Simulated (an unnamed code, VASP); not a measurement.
**Sb in VASP and in the unnamed code**

The input INCAR:

```
ALGO = Normal
EDIFF = 1E-6
ENCUT = 500
GGA = PS
GGA_COMPAT = F
ISIF = 2
ISMEAR = -1
LASPH = T
LCHARG = F
LREAL = F
LWAVE = F
NBANDS = 8
NELM = 120
PREC = Accurate
SIGMA = 0.03
```

File KPOINTS:

```
k-points
0
Gamma
  14 14 14
```

File POSCAR:

```
Sb
1.0
    0.0000000000      2.3280500000      2.3050000000
    2.3280500000      0.0000000000      2.3050000000
    2.3280500000      2.3280500000      0.0000000000
Sb
1
Direct
    0.0000000000      0.0000000000      0.0000000000
```

Input for the unnamed code:

```yaml
crystal:
  lattice:
    - [0.0, 2.32805, 2.305]
    - [2.32805, 0.0, 2.305]
    - [2.32805, 2.32805, 0.0]
  atoms:
    - { symbol: Sb, position: [0.0, 0.0, 0.0] }
kpoints:
  mp_grid: { grid: [14, 14, 14] }
  band_path:
    path:
      - [0.0, 0.0, 0.0]
      - [0.0, 0.5, 0.5]
      - [0.25, 0.75, 0.5]
      - [0.0, 0.5, 0.0]
      - [0.0, 0.0, 0.0]
      - [0.5, 0.5, 0.0]
      - [0.3775125, 0.6224875, 0.0]
      - [-0.3775125, 0.3775125, 0.0]
      - [0.0, 0.0, 0.0]
    npoints: 5
scf:
  occupations: { method: fermi_dirac, width: 0.03 }
hamiltonian:
  xc: pbesol
  pseudopotentials: { kind: all_electron, lapw: { basis_error: 0.00025 } }
output:
  forces: true
  stress: true
  eigenvalues: true
```

Change from the starting cell: equal xx and yy strain of +1 %.

Alike in both runs: task single point; functional PBEsol; k mesh 14 × 14 × 14; occupations fermi-dirac, width 0.03 eV; no spin polarisation.

```csv
,VASP,unnamed code
version,VASP 6.6.1,unnamed code
potentials or method,"VASP PAW PBE potentials, release 64 (Sb), cutoff 500 eV","all-electron LAPW, scalar-relativistic"
```

|  | VASP | unnamed code | unnamed code less VASP |
| --- | --- | --- | --- |
| pressure (GPa) | 3.4 | 3.4 | -0.01 |
| traceless stress, the component that is largest in VASP (GPa) | -0.83 | -0.84 | -0.007 |

VASP's potentials were made for PBE, not for PBEsol. The unnamed code ran all-electron here, and VASP with PAW potentials.

Spin-orbit coupling is off throughout.

Run times:

|  | VASP | unnamed code |
| --- | --- | --- |
| wall time | not given | 9.9 s |
| run on | 1 core | 1 thread |
| processor | Intel Xeon (Emerald Rapids) | Intel Xeon 6975P-C (Granite Rapids) |
| launch command | `mpirun -np 1 vasp_std > vasp.out` | `dft run input.yaml --threads 1 --pin off --max-ram 3072MiB --backend cpu --events-out ev --progress --plain --runs-dir out` |

Each run was timed once on a host shared with other jobs, which can slow it. A run may also have computed things that aren't shown. The unnamed code was a development build.
